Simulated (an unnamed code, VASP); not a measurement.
Rh in VASP and in the unnamed code

Contents of INCAR:

```
ALGO = Fast
EDIFF = 1E-6
ENCUT = 520
GGA = PS
ISIF = 2
ISMEAR = 0
LASPH = T
LCHARG = F
LREAL = F
LWAVE = F
NBANDS = 22
NELM = 100
PREC = Accurate
SIGMA = 0.15
```

The input KPOINTS:

```
k-points
0
Gamma
  21 21 12
```

Contents of POSCAR:

```
Rh
1.0
    2.7991276436      0.0000000000      0.0000000000
   -1.3995638218      2.4241156478      0.0000000000
    0.0000000000      0.0000000000      3.9949149730
Rh
2
Direct
    0.6666666667      0.3333333333      0.7500000000
    0.3333333333      0.6666666667      0.2500000000
```

Input for the unnamed code:

```yaml
crystal:
  lattice:
    - [2.7991276436, 0.0, 0.0]
    - [-1.3995638218, 2.4241156478, 0.0]
    - [0.0, 0.0, 3.994914973]
  atoms:
    - { symbol: Rh, position: [0.6666666667, 0.3333333333, 0.75] }
    - { symbol: Rh, position: [0.3333333333, 0.6666666667, 0.25] }
basis:
  ecutwfc: 420
kpoints:
  mp_grid: { grid: [21, 21, 12] }
hamiltonian:
  xc: pbesol
  pseudopotentials: { kind: paw, paw: { folder: soft_1 } }
scf:
  occupations: { method: gaussian, width: 0.15 }
output:
  forces: true
  stress: true
  eigenvalues: true
```

Alike in both runs: task single point; functional PBEsol; k mesh 21 × 21 × 12; occupations gaussian, width 0.15 eV; no spin polarisation.

|  | VASP | unnamed code |
| --- | --- | --- |
| version | VASP 6.6.1 | unnamed code |
| potentials or method | VASP PAW PBE potentials, release 64 (Rh_pv) | scalar-relativistic, plane waves, PAW |
| plane-wave cutoff (eV) | 520 | 420 |
| valence electrons in the cell | 30 | 34 |

|  | VASP | unnamed code | unnamed code less VASP |
| --- | --- | --- | --- |
| gap on the k mesh at the Fermi level (eV) | none | none | - |
| pressure (GPa) | 5.1 | 5.3 | +0.17 |
| traceless stress, the component that is largest in VASP (GPa) | 20.92 | 20.96 | +0.047 |

VASP's potentials were made for PBE, not for PBEsol, and the unnamed code warns of the same on its side. A gap of «none» marks a metal or a gap that the smearing closes. With one functional, cell and mesh, what is left measures potentials, basis and numerics. VASP's potentials hold 30 valence electrons a cell and the unnamed code's 34, so a difference there can come from the potentials and not from the codes.

Time and hardware:

- unnamed code: 16 s of wall time on 1 thread of an Arm Neoverse N1, started by `dft run input.yaml --threads 1 --pin off --max-ram 2048MiB --backend cpu --events-out ev --progress --plain --runs-dir out`.

Each time is that of a single run on a shared host, so it is rough. A time includes anything else that the run computed. The unnamed code was a development build. These times show the scale of the cost.
